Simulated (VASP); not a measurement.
Wanted: the native input for a VASP 6.6.1 run.

```yaml
Task: single point
Functional: PBE
Dispersion: D3(BJ)
Potentials_or_basis: VASP PAW PBE potentials, release 64 (S, Ta_pv)
Cutoff: 400 eV
k_mesh: 12 × 12 × 1
Occupations: gaussian, width 0.1 eV
Spin: no spin polarisation
Dipole_correction: yes
Further_INCAR_settings: ALGO = Normal; EDIFF = 1e-06; NBANDS = 32; NELMDL = -8
```

The structure of TaS2 lies in POSCAR:

```
TaS2
1.0
    3.3435339237      0.0000000000      0.0000000000
   -1.6717669619      2.8955853164      0.0000000000
    0.0000000000      0.0000000000     23.6702361997
S Ta
4 2
Direct
    0.6666666667      0.3333333333      0.1901121713
    0.3333333333      0.6666666667      0.3204496160
    1.1111111111     -0.1111111111      0.4953528136
    0.7777777778      0.2222222222      0.6256902582
    0.0000000000      0.0000000000      0.2552808936
    0.4444444444     -0.4444444444      0.5605215359
```

This cell differs from its parent crystal: layers slid over each other.

One way to write it, as run:

INCAR

```
PREC = Accurate
ENCUT = 400
EDIFF = 1E-6
ISMEAR = 0
SIGMA = 0.1
LREAL = F
LASPH = T
NELM = 120
ALGO = Normal
ISIF = 2
LWAVE = F
LCHARG = F
LDIPOL = T
IDIPOL = 3
DIPOL = 0.5 0.5 0.408
GGA = PE
IVDW = 12
NBANDS = 32
GGA_COMPAT = F
NELMDL = -8
```

KPOINTS

```
regular mesh
0
Gamma
  12 12 1
```

Potentials or basis: VASP PAW PBE potentials, release 64 (S, Ta_pv).

Run with:

```bash
$ cat potpaw_PBE.64/S/POTCAR potpaw_PBE.64/Ta_pv/POTCAR > POTCAR
$ mpirun -np 1 vasp_std > vasp.out
```

Results of the run:

| Item | Value |
| --- | --- |
| Largest force | 0.052 eV/Å |
| Band gap on the k mesh | zero (bands 23 and 24 overlap by 2.64 eV) |
| Dispersion energy per atom | -0.311 eV |

Caveat: the cell differs from its parent crystal (layers slid over each other); spin-orbit coupling is left out, which moves the levels of the heavy elements.

Run time: 11 min on 1 thread of Intel Xeon 8259CL, on a shared host, peak memory 0.39 GiB.
